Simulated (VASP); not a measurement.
Here is a VASP 6.6.1 calculation.

Contents of POSCAR:

```
Ga64O97
1.0
   12.4559543000      0.0000000000      0.0134557300
    0.0000000000     12.3328829000      0.0000000000
   -2.7954364800      0.0000000000     11.4171551100
Ga O
64 97
Direct
    0.3428322300     -0.0000610400      0.3422592900
    0.8422404700      0.1248517700      0.3433521400
    0.1597422800      0.1248669800      0.1571564200
    0.6582733300      0.0000121000      0.1578297600
    0.4102432200      0.1248461500      0.1015861300
    0.9110822400      0.0001316000      0.1022664900
[... 153 lines left out ...]
    0.8382519400      0.7510506500      0.9444171900
    0.7092761700      0.6253946600      0.5003419900
```

INCAR.step1

```
SYSTEM = Ga64O97
  PREC = Accurate
  ENCUT = 520
  ISMEAR = -1
  SIGMA = 0.01
  LREAL = Auto
  LASPH = .TRUE.
  NELM = 60
  NBANDS = 793
  GGA = PE
  ALGO = Normal
  EDIFF = 1E-4
  LWAVE = .TRUE.
  LCHARG = .FALSE.
  LUSENCCL = .FALSE.
```

INCAR.step2

```
SYSTEM = Ga64O97
  PREC = Accurate
  ENCUT = 520
  EDIFF = 1E-7
  ISMEAR = -1
  SIGMA = 0.01
  LREAL = Auto
  LASPH = .TRUE.
  NELM = 60
  ALGO = Normal
  ISIF = 2
  LWAVE = .FALSE.
  LCHARG = .FALSE.
  METAGGA = R2SCAN
  LMIXTAU = .TRUE.
  NBANDS = 793
  ISTART = 1
  LUSENCCL = .FALSE.
```

File KPOINTS:

```
Automatic mesh
0
G
  1 1 1
  0 0 0
```

Potentials or basis: VASP PAW PBE potentials, release 64 (Ga_d, O).

The run is started by

```bash
$ cat potpaw_PBE.64/Ga_d/POTCAR potpaw_PBE.64/O/POTCAR > POTCAR
$ cp INCAR.step1 INCAR
$ mpirun -np 1 vasp_gam > vasp.out
$ cp INCAR.step2 INCAR
$ mpirun -np 1 vasp_gam > vasp.out
```

**Question.** Estimate the largest force.

**Answer.** 0.203 eV/Å.

**Question.** Estimate the pressure.

**Answer.** -5.4 GPa.

**Question.** Estimate the band gap on the k mesh.

**Answer.** 2.09 eV.

Stress tensor (GPa, compression positive):
```
-5.71  0.00 -0.83
 0.00 -6.07  0.00
-0.83  0.00 -4.50
```

Caveat: the k points lie up to 0.55 Å⁻¹ apart; the PAW data sets were made with another functional, which shifts forces and pressure a little.

The r2SCAN single point behind this (161 atoms in its input) needed 28 min of wall time on one NVIDIA H100 GPU, with one MPI rank of AMD EPYC 7R13 (Zen 3). The host and GPU were shared with other jobs, which can slow a run.
